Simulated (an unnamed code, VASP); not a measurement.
**One calculation of BeS, two programs**

File INCAR:

```
ALGO     = Normal         # electronic algorithm
EDIFF    = 1E-6           # SCF threshold, eV
ENCUT    = 600            # plane-wave cutoff, eV
GGA      = PS             # functional
GGA_COMPAT= F            
ISIF     = 2              # what is computed and relaxed
ISMEAR   = 0              # smearing method
LASPH    = T              # aspherical terms in the spheres
LCHARG   = F              # write CHGCAR
LREAL    = F              # projectors in reciprocal space
LWAVE    = F              # write WAVECAR
NBANDS   = 11             # bands
NELM     = 120            # most SCF steps
PREC     = Accurate       # precision mode
SIGMA    = 0.01           # smearing width, eV
```

File KPOINTS:

```
k-points
0
Gamma
  9 9 9
```

Contents of POSCAR:

```
BeS
1.0
   -0.0225586397      2.4204956095      2.4204956095
    2.4204956095     -0.0225586397      2.4204956095
    2.4204956095      2.4204956095     -0.0225586397
Be S
1 1
Direct
   -0.0005082522     -0.0005082522     -0.0005082522
    0.2505082522      0.2505082522      0.2505082522
```

Input for the unnamed code:

```yaml
crystal:
  lattice:
    - [-0.0225586397, 2.4204956095, 2.4204956095]
    - [2.4204956095, -0.0225586397, 2.4204956095]
    - [2.4204956095, 2.4204956095, -0.0225586397]
  atoms:
    - { symbol: Be, position: [-0.0005082522, -0.0005082522, -0.0005082522] }
    - { symbol: S, position: [0.2505082522, 0.2505082522, 0.2505082522] }
basis: {}
kpoints:
  mp_grid: { grid: [9, 9, 9] }
  band_path:
    path:
      - [0.0, 0.0, 0.0]
      - [0.0, 0.0, 0.0]
      - [0.5, 0.5, 0.0]
      - [0.0, 0.5, 0.5]
      - [0.5, 0.5, 0.5]
      - [0.0, 0.0, 0.5]
      - [-0.0032992824, 0.0032992824, 0.0]
      - [0.0032992824, -0.0032992824, 0.0]
      - [-0.0032992824, 0.0032992824, 0.0]
      - [0.0032992824, -0.0032992824, 0.0]
    npoints: 1
hamiltonian:
  xc: pbesol
  pseudopotentials: { kind: all_electron, lapw: {} }
scf:
  occupations: { method: fixed }
  n_extra_bands: 5
output:
  forces: true
  stress: true
  eigenvalues: true
```

Alike in both runs: task single point; functional PBEsol; k mesh 9 × 9 × 9; no spin polarisation.

```csv
,VASP,unnamed code
version,VASP 6.6.1,unnamed code
potentials or method,"VASP PAW PBE potentials, release 64 (Be, S), cutoff 600 eV","scalar-relativistic, all-electron LAPW"
occupations,"gaussian, width 0.01 eV",fixed
```

The unnamed code gave:

```
gap on the k mesh at the Fermi level (eV)                     : 2.97
least direct gap on the mesh (eV)                             : 5.46
pressure (GPa)                                                : -1.5
traceless stress, the component that is largest in VASP (GPa) : 0.75
```

Task: What did VASP give for the same quantities?

Result: gap on the k mesh at the Fermi level (eV): 2.97; least direct gap on the mesh (eV): 5.46; pressure (GPa): -1.3; traceless stress, the component that is largest in VASP (GPa): 0.76.

VASP's potentials were made for PBE, not for PBEsol. The unnamed code ran all-electron here, and VASP with PAW potentials.

Run times:

|  | unnamed code | VASP |
| --- | --- | --- |
| wall time | 4 s | not given |
| run on | 4 threads | 1 core |
| processor | Arm Neoverse V1 | AMD EPYC 7R43 (Zen 3) |
| launch command | `dft run input.yaml --threads 4 --pin off --max-ram 10240MiB --backend cpu --events-out ev --progress --plain --runs-dir out` | `mpirun -np 1 vasp_std > vasp.out` |

Each time is that of a single run on a shared host, so it is rough. A run may also have computed things that aren't shown. The unnamed code was a development build. These times show the scale of the cost.
